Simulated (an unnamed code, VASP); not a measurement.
**BP in VASP and in the unnamed code**

```
B P
1.0
    -0.06521    2.26832    2.26832
     2.26832   -0.06521    2.26832
     2.20310    2.20310    0.00000
B P
1 1
Cartesian
  0.0000 0.0000 -0.0101
  1.1016 1.1016 1.1443
```

Change from the starting cell: shear_xy strain -5.8%.

Alike in both runs: task single point; functional HSE06; k mesh 6 × 6 × 6; no spin polarisation.

|  | VASP | unnamed code |
| --- | --- | --- |
| version | VASP 6.6.1 | unnamed code |
| potentials or method | VASP PAW PBE potentials, release 64 (B, P) | plane waves, PAW |
| plane-wave cutoff (eV) | 520 | 420 |
| occupations | gaussian, width 0.01 eV | fixed |
| valence electrons in the cell | 8 | 8 |

```tsv
	VASP	unnamed code	unnamed code less VASP
gap on the k mesh at the Fermi level (eV)	1.34	1.34	+0.007
pressure (GPa)	-1.5	-0.9	+0.55
traceless stress, the component that is largest in VASP (GPa)	11.33	11.32	-0.006
rms of the force components (eV/Å)	0.005	0.009	+0.0043
```

Atom by atom the forces differ by 0.004 eV/Å (rms over components). The unnamed code's warnings: stress exchange threshold loose, stress scf threshold loose.

Time and hardware:

|  | VASP | unnamed code |
| --- | --- | --- |
| wall time | not given | 11 s |
| run on | 1 core | 4 threads |
| processor | AMD EPYC 7R13 (Zen 3) | Arm Neoverse V2 |
| launch command | `mpirun -np 1 vasp_std > vasp.out` | `dft run input.yaml --threads 4 --pin off --max-ram 4608MiB --backend cpu --events-out ev --progress --plain --runs-dir out` |

Each time is that of a single run on a shared host, so it is rough. A time includes anything else that the run computed. The unnamed code was a development build. These times show the scale of the cost.
